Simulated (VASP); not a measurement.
In: single point with PBEsol

The system is In.

```xyz
1
Lattice="-1.4541 1.4541 2.3784 1.4541 -1.4541 2.3784 1.4541 1.4541 -2.3784" Properties=species:S:1:pos:R:3 pbc="T T T"
In    0.0000    0.0000    0.0000
```

- Program: VASP 6.6.1
- Task: single point
- Functional: PBEsol
- Potentials or basis: VASP PAW PBE potentials, release 64 (In_d)
- Cutoff: 500 eV
- k mesh: 8 × 8 × 8
- Occupations: fermi-dirac, width 0.1 eV
- Spin: no spin polarisation
- Dipole correction: no
- Further INCAR settings: ALGO = Normal; EDIFF = 1e-06; NBANDS = 12

| Property | Result |
| --- | --- |
| Pressure | 19.9 GPa |
| Band gap on the k mesh | zero (an odd number of electrons rules out a gap without spin polarisation) |

Levels at points of the mesh, in eV from the Fermi level:
```csv
k point,band 3,band 4,band 5,band 6,band 7,band 8,band 9,band 10
"(0.00, 0.00, 0.00)",-15.03,-15.03,-14.67,-11.83,12.02,12.80,12.80,13.20
"(0.50, 0.00, 0.00)",-15.02,-14.60,-14.48,-4.85,-4.54,7.62,12.05,12.07
"(0.50, 0.50, 0.00)",-14.62,-14.58,-14.29,-2.69,-0.56,3.37,4.17,8.08
"(0.50, 0.50, 0.50)",-14.53,-14.50,-14.50,-4.46,-3.81,6.09,6.09,10.14
```

Run time: 13 s on 1 thread of Intel Xeon 8481C, with other jobs on the host, peak memory 0.14 GiB.

Caveat: the cell stands under pressure; the PAW data sets were made with another functional, which shifts forces and pressure a little; spin-orbit coupling is left out, which moves the levels of the heavy elements.
